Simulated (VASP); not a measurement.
# Mg3Sb2 (P-3m1) in VASP: electric field gradients with PBEsol

Aim: the electric field gradients of Mg3Sb2 with PBEsol.

Program: VASP 6.6.1. These are calculated values, not measurements. Logs are shortened: lines on timing, memory, paths and dates and some standing lists are left out, and cuts for length are marked.

**1. The cell of the first run**

Symmetry: P-3m1, No. 164, trigonal system. Conventional cell: a = 4.550 Å, b = 4.550 Å, c = 7.182 Å, α = 90.00°, β = 90.00°, γ = 120.00°. Within 3.8 Å of Mg (site symmetry 3m) lie 4 Sb at 2.82 to 2.93 Å and 6 Mg at 3.24 to 3.72 Å. Mg (site symmetry -3m) has 6 Sb at 3.08 Å and 6 Mg at 3.72 Å within 4.1 Å. Sb (site symmetry 3m) has 7 Mg at 2.82 to 3.08 Å within 3.7 Å.

**2. Electric field gradients, PBEsol**

INCAR reads:

```
ALGO = Normal
EDIFF = 1E-8
ENCUT = 520
GGA = PS
GGA_COMPAT = F
ISIF = 2
ISMEAR = 0
LASPH = T
LCHARG = F
LEFG = T
LREAL = F
LWAVE = F
NBANDS = 16
NELM = 120
PREC = Accurate
SIGMA = 0.01
```

KPOINTS reads:

```
k-points
0
Gamma
  12 12 6
```

POSCAR reads:

```
Mg3Sb2
1.0
    4.5503361970      0.0000000000      0.0000000000
   -2.2751680985      3.9407067424      0.0000000000
    0.0000000000      0.0000000000      7.1819798393
Mg Sb
3 2
Direct
    0.3333333333      0.6666666667      0.6325503344
    0.6666666667      0.3333333333      0.3674496656
    0.0000000000      0.0000000000      0.0000000000
    0.3333333333      0.6666666667      0.2241893187
    0.6666666667      0.3333333333      0.7758106813
```

Potentials or basis: VASP PAW PBE potentials, release 64 (Mg, Sb).

Command:

```
$ cat potpaw_PBE.64/Mg/POTCAR potpaw_PBE.64/Sb/POTCAR > POTCAR
$ mpirun -np 1 vasp_std > vasp.out
```

OUTCAR:

```text
EDIFF = 1E-8
   ENCUT = 520
   GGA = PS
   ISIF = 2
   ISMEAR = 0
   LASPH = T
   LREAL = F
   NELM = 120
   PREC = Accurate

 ion  position               nearest neighbor table
   1  0.333  0.667  0.633-   5 2.82   5 2.82   5 2.82   4 2.93   2 3.24   2 3.24   2 3.24
   2  0.667  0.333  0.367-   4 2.82   4 2.82   4 2.82   5 2.93   1 3.24   1 3.24   1 3.24
   3  0.000  0.000  0.000-   4 3.08   5 3.08   5 3.08   4 3.08   5 3.08   4 3.08
   4  0.333  0.667  0.224-   2 2.82   2 2.82   2 2.82   1 2.93   3 3.08   3 3.08   3 3.08
   5  0.667  0.333  0.776-   1 2.82   1 2.82   1 2.82   2 2.93   3 3.08   3 3.08   3 3.08

  LATTYP: Found a hexagonal cell.
 ALAT       =     4.5503361970
 C/A-ratio  =     1.5783404848

  Lattice vectors:

 A1 = (   4.5503361970,   0.0000000000,   0.0000000000)
 A2 = (  -2.2751680985,   3.9407067424,   0.0000000000)
 A3 = (   0.0000000000,   0.0000000000,   7.1819798393)

Analysis of symmetry for initial positions (statically):
=====================================================================
 Subroutine PRICEL returns:
 Original cell was already a primitive cell.

 Routine SETGRP: Setting up the symmetry group for a
 hexagonal supercell.

 Subroutine GETGRP returns: Found 12 space group operations
 (whereof 12 operations were pure point group operations)
 out of a pool of 24 trial point group operations.

The static configuration has the point symmetry D_3d.

Analysis of symmetry for dynamics (positions and initial velocities):
=====================================================================
 Subroutine PRICEL returns:
 Original cell was already a primitive cell.

 Routine SETGRP: Setting up the symmetry group for a
 hexagonal supercell.

 Subroutine GETGRP returns: Found 12 space group operations
 (whereof 12 operations were pure point group operations)
 out of a pool of 24 trial point group operations.

The dynamic configuration has the point symmetry D_3d.

 Subroutine INISYM returns: Found 12 space group operations
 (whereof 12 operations are pure point group operations),
 and found     1 'primitive' translations

----------------------------------------------------------------------------------------

                                     Primitive cell

  volume of cell :     128.7840

  direct lattice vectors                    reciprocal lattice vectors
     4.550336197  0.000000000  0.000000000     0.219763982  0.126880794  0.000000000
    -2.275168099  3.940706742  0.000000000     0.000000000  0.253761588  0.000000000
     0.000000000  0.000000000  7.181979839     0.000000000  0.000000000  0.139237372

  length of vectors
     4.550336197  4.550336197  7.181979839     0.253761588  0.253761588  0.139237372

  position of ions in fractional coordinates (direct lattice)
     0.333333333  0.666666667  0.632550334
     0.666666667  0.333333333  0.367449666
     0.000000000  0.000000000  0.000000000
     0.333333333  0.666666667  0.224189319
     0.666666667  0.333333333  0.775810681

  ion indices of the primitive-cell ions
   primitive index   ion index
                 1           1
                 2           2
                 3           3
                 4           4
                 5           5

----------------------------------------------------------------------------------------

 KPOINTS: k-points

Automatic generation of k-mesh.
 Grid dimensions read from file:
 generate k-points for:   12   12    6

 Generating k-lattice:

  Cartesian coordinates                     Fractional coordinates (reciprocal lattice)
     0.018313665  0.010573399  0.000000000     0.083333333  0.000000000  0.000000000
     0.000000000  0.021146799  0.000000000     0.000000000  0.083333333  0.000000000
     0.000000000  0.000000000  0.023206229     0.000000000  0.000000000  0.166666667

  Length of vectors
     0.021146799  0.021146799  0.023206229

  Shift w.r.t. Gamma in fractional coordinates (k-lattice)
     0.000000000  0.000000000  0.000000000

 Subroutine IBZKPT returns following result:
 ===========================================

 Found    100 irreducible k-points:

 Following reciprocal coordinates:
            Coordinates               Weight
  0.000000  0.000000  0.000000      1.000000
  0.083333  0.000000  0.000000      6.000000
  0.166667 -0.000000  0.000000      6.000000
  0.250000 -0.000000  0.000000      6.000000
  0.333333 -0.000000  0.000000      6.000000
  0.416667  0.000000  0.000000      6.000000
[... 16 lines left out ...]
  0.166667 -0.000000  0.166667      6.000000
  0.000000  0.166667  0.166667      6.000000
 [... further k-points ...]
   k-points           NKPTS =    100   k-points in BZ     NKDIM =    100   number of bands    NBANDS=     16
   number of dos      NEDOS =    301   number of ions     NIONS =      5
   total plane-waves  NPLWV =  69984
   dimension x,y,z NGX =    36 NGY =   36 NGZ =   54
   dimension x,y,z NGXF=    72 NGYF=   72 NGZF=  108
   ions per type =               3   2
   NGX,Y,Z   is equivalent  to a cutoff of  13.15, 13.15, 12.50 a.u.
   NGXF,Y,Z  is equivalent  to a cutoff of  26.31, 26.31, 25.00 a.u.
 SYSTEM =  unknown system
   PREC   = accura    normal or accurate (medium, high low for compatibility)
   ISTART =      0    job   : 0-new  1-cont  2-samecut
   ICHARG =      2    charge: 1-file 2-atom 10-const
   ISPIN  =      1    spin polarized calculation?
   LNONCOLLINEAR =      F non collinear calculations
   LSORBIT =      F    spin-orbit coupling
   LASPH  =      T    aspherical Exc in radial PAW
   ENCUT  =  520.0 eV  38.22 Ry    6.18 a.u.   8.46  8.46 13.35*2*pi/ulx,y,z
   NELM   =    120;   NELMIN=  2; NELMDL= -5     # of ELM steps
   EDIFF  = 0.1E-07   stopping-criterion for ELM
   LREAL  =      F    real-space projection
   EDIFFG = 0.1E-06   stopping-criterion for IOM
   NSW    =      0    number of steps for IOM
   IBRION =     -1    ionic relax: 0-MD 1-quasi-New 2-CG
   NFREE  =      0    steps in history (QN), initial steepest desc. (CG)
   ISIF   =      2    stress and relaxation
   ISYM   =      2    0-nonsym 1-usesym 2-fastsym
   POTIM  = 0.5000    time-step for ionic-motion
   TEBEG  =    0.0;   TEEND  =   0.0 temperature during run
   PSTRESS=    0.0 pullay stress
   NELECT =      16.0000    total number of electrons
   NUPDOWN=      -1.0000    fix difference up-down
   EMIN   =  10.00;   EMAX   =-10.00  energy-range for DOS
   EFERMI =   0.00;   METHOD = LEGACY
   ISMEAR =     0;   SIGMA  =   0.01  broadening in eV -4-tet -1-fermi 0-gaus
   EFERMI_NEDOS =   21; number of points for ismear=-14 and -15
   IALGO  =     38    algorithm
   IMIX   =      4    mixing-type and parameters
     AMIX     =   0.40;   BMIX     =  1.00
     AMIX_MAG =   1.60;   BMIX_MAG =  1.00
  volume/ion in A,a.u.               =      25.76       173.82
  Fermi-wavevector in a.u.,A,eV,Ry     =   0.816885  1.543689  9.079182  0.667301
  Thomas-Fermi vector in A             =   1.927234
   LORBIT       =      0    0 simple, 1 ext, 2 COOP (PROOUT), +10 PAW based schemes
   GGA     = PS    functional components
   LHFCALC =     F    Hartree Fock is set to
   AEXX    =    0.0000 exact exchange contribution
   IVDW    =     0    specifies the selected vdW correction
   LEPSILON=     F    determine dielectric tensor
   LRPA    =     F    only Hartree local field effects (RPA)
 non-spin polarized calculation
 Gauss-broadening in eV      SIGMA  =   0.01
  energy-cutoff  :      520.00
  volume of cell :      128.78
 maximum number of plane-waves:      3513
 NGX is ok and might be reduce to    36

 number of electron      16.0000000 magnetization

 Free energy of the ion-electron system (eV)
  ---------------------------------------------------
  ext. energy  EPLUGINS =         0.00000000
  ---------------------------------------------------
  free energy    TOTEN  =       -16.16143816 eV

  energy without entropy =      -16.16143816  energy(sigma->0) =      -16.16143816

 E-fermi :   4.6077     XC(G=0):  -8.9536

 val. band max:        4.5570288874   @ k =   0.0000   0.0000   0.0000
 cond. band min:       4.6495600972   @ k =   0.0000   0.4167   0.3333
 fundamental gap:      0.0925312098
 Fermi energy:         4.6076575644

 k-point     1 :       0.0000    0.0000    0.0000
  band No.  band energies     occupation
      1      -5.8979      2.00000
      2      -4.5952      2.00000
      3      -0.4909      2.00000
      4       3.3962      2.00000
      5       3.3962      2.00000
      6       4.1207      2.00000
[... 8 lines left out ...]
     15       8.6042      0.00000
     16       9.5163      0.00000

 k-point     2 :       0.0833    0.0000    0.0000
  band No.  band energies     occupation
      1      -5.8486      2.00000
      2      -4.5660      2.00000
      3      -0.4299      2.00000
      4       2.8926      2.00000
      5       3.2439      2.00000
      6       3.6326      2.00000
[... 8 lines left out ...]
     15       8.6078      0.00000
     16       8.9824      0.00000

 k-point     3 :       0.1667   -0.0000    0.0000
  band No.  band energies     occupation
      1      -5.7044      2.00000
      2      -4.4862      2.00000
      3      -0.2492      2.00000
      4       1.9759      2.00000
      5       2.8162      2.00000
      6       2.9341      2.00000
[... 8 lines left out ...]
     15       8.5563      0.00000
     16       9.1026      0.00000
[... 362 lines left out ...]
 k-point    23 :       0.1667   -0.0000    0.1667
  band No.  band energies     occupation
      1      -5.6473      2.00000
      2      -4.6014      2.00000
      3      -0.0186      2.00000
      4       2.0386      2.00000
      5       2.5851      2.00000
      6       2.9762      2.00000
[... 8 lines left out ...]
     15       8.9461      0.00000
     16       9.0611      0.00000

 k-point    24 :       0.0000    0.1667    0.1667
  band No.  band energies     occupation
      1      -5.6478      2.00000
      2      -4.6001      2.00000
      3      -0.0355      2.00000
      4       2.0582      2.00000
      5       2.6428      2.00000
      6       3.0049      2.00000
[... 8 lines left out ...]
     15       8.5695      0.00000
     16       9.3245      0.00000

 [... further k-points ...]

------------------------ aborting loop because EDIFF is reached ----------------------------------------

  FORCE on cell =-STRESS in cart. coord.  units (eV):
  Direction    XX          YY          ZZ          XY          YZ          ZX
  --------------------------------------------------------------------------------------
  -------------------------------------------------------------------------------------
  Total        0.1033383      0.1033383      0.1071871     -0.0000000      0.0000000      0.0000000
  in kB        1.2856120      1.2856120      1.3334945     -0.0000000      0.0000000      0.0000000
  external PRESSURE =       1.3015728 kB  Pullay stress =       0.0000000 kB

 VOLUME and BASIS-vectors are now :
 -----------------------------------------------------------------------------
  energy-cutoff  :      520.00
  volume of cell :      128.78
      direct lattice vectors                 reciprocal lattice vectors
     4.550336197  0.000000000  0.000000000     0.219763982  0.126880794  0.000000000
    -2.275168099  3.940706742  0.000000000     0.000000000  0.253761588  0.000000000
     0.000000000  0.000000000  7.181979839     0.000000000  0.000000000  0.139237372

 POSITION                                       TOTAL-FORCE (eV/Angst)
 -----------------------------------------------------------------------------------
     -0.00000      2.62714      4.54296         0.000000      0.000000     -0.004303
      2.27517      1.31357      2.63902         0.000000      0.000000      0.004303
      0.00000      0.00000      0.00000         0.000000      0.000000      0.000000
     -0.00000      2.62714      1.61012        -0.000000      0.000000     -0.020216
      2.27517      1.31357      5.57186         0.000000      0.000000      0.020216
 -----------------------------------------------------------------------------------
    total drift:                               -0.000000      0.000000     -0.000000

  FREE ENERGIE OF THE ION-ELECTRON SYSTEM (eV)
  ---------------------------------------------------
  free  energy   TOTEN  =       -16.1614381588 eV

  energy  without entropy=      -16.1614381588  energy(sigma->0) =      -16.16143816

 Electric field gradients (V/A^2)
---------------------------------------------------------------------
 ion       V_xx      V_yy      V_zz      V_xy      V_xz      V_yz
---------------------------------------------------------------------
   1      -0.431    -0.431     0.862    -0.000     0.000    -0.000
   2      -0.431    -0.431     0.862    -0.000     0.000    -0.000
   3      -0.631    -0.631     1.262    -0.000     0.000    -0.000
   4     -17.226   -17.226    34.453     0.000    -0.000     0.000
   5     -17.226   -17.226    34.453     0.000    -0.000     0.000
---------------------------------------------------------------------

 Electric field gradients after diagonalization (V/A^2)
 (convention: |V_zz| > |V_xx| > |V_yy|)
----------------------------------------------------------------------
 ion       V_xx      V_yy      V_zz     asymmetry (V_yy - V_xx)/ V_zz
----------------------------------------------------------------------
   1      -0.431    -0.431     0.862       0.000
   2      -0.431    -0.431     0.862       0.000
   3      -0.631    -0.631     1.262       0.000
   4     -17.226   -17.226    34.453       0.000
   5     -17.226   -17.226    34.453       0.000
----------------------------------------------------------------------

           NMR quadrupolar parameters

 Cq : quadrupolar parameter    Cq=e*Q*V_zz/h
 eta: asymmetry parameters     (V_yy - V_xx)/ V_zz
 Q  : nuclear electric quadrupole moment in mb (millibarn)
----------------------------------------------------------------------
 ion       Cq(MHz)       eta       Q (mb)
----------------------------------------------------------------------
   1       0.002       0.000       1.000
   2       0.002       0.000       1.000
   3       0.003       0.000       1.000
   4       0.083       0.000       1.000
   5       0.083       0.000       1.000
----------------------------------------------------------------------
```

It took 3.7 min on 1 thread of Oxide Virtual Turin-like, shared host; peak memory 0.34 GiB.

Results:

```yaml
Free_energy: -16.1614 eV
Pressure: 0.1 GPa
Largest_force: 0.020 eV/Å
Band_gap_on_the_k_mesh: 0.09 eV (least direct gap 1.10 eV)
Largest_electric_field_gradient_by_atom: Mg +0.9, +1.3 (each value once); Sb +34.5 V/Å²
```

Forces in eV/Å, atoms in the order of the input:
```
Mg   0.000  0.000 -0.004
Mg   0.000  0.000  0.004
Mg   0.000  0.000  0.000
Sb   0.000  0.000 -0.020
Sb   0.000  0.000  0.020
```

Electric field gradients, principal values (V/Å²):
| atom | least | middle | greatest (by size) |
| --- | --- | --- | --- |
| 1 Mg | -0.431 | -0.431 | 0.862 |
| 2 Mg | -0.431 | -0.431 | 0.862 |
| 3 Mg | -0.631 | -0.631 | 1.262 |
| 4 Sb | -17.226 | -17.226 | 34.453 |
| 5 Sb | -17.226 | -17.226 | 34.453 |

Caveat: semilocal functionals underestimate gaps, and a narrow one can read as zero; without QUAD_EFG the Cq values of the log hold for a quadrupole moment of 1 mb, not for the nuclei; the PAW data sets were made with another functional, which shifts forces and pressure a little; spin-orbit coupling is left out, which moves the levels of the heavy elements.
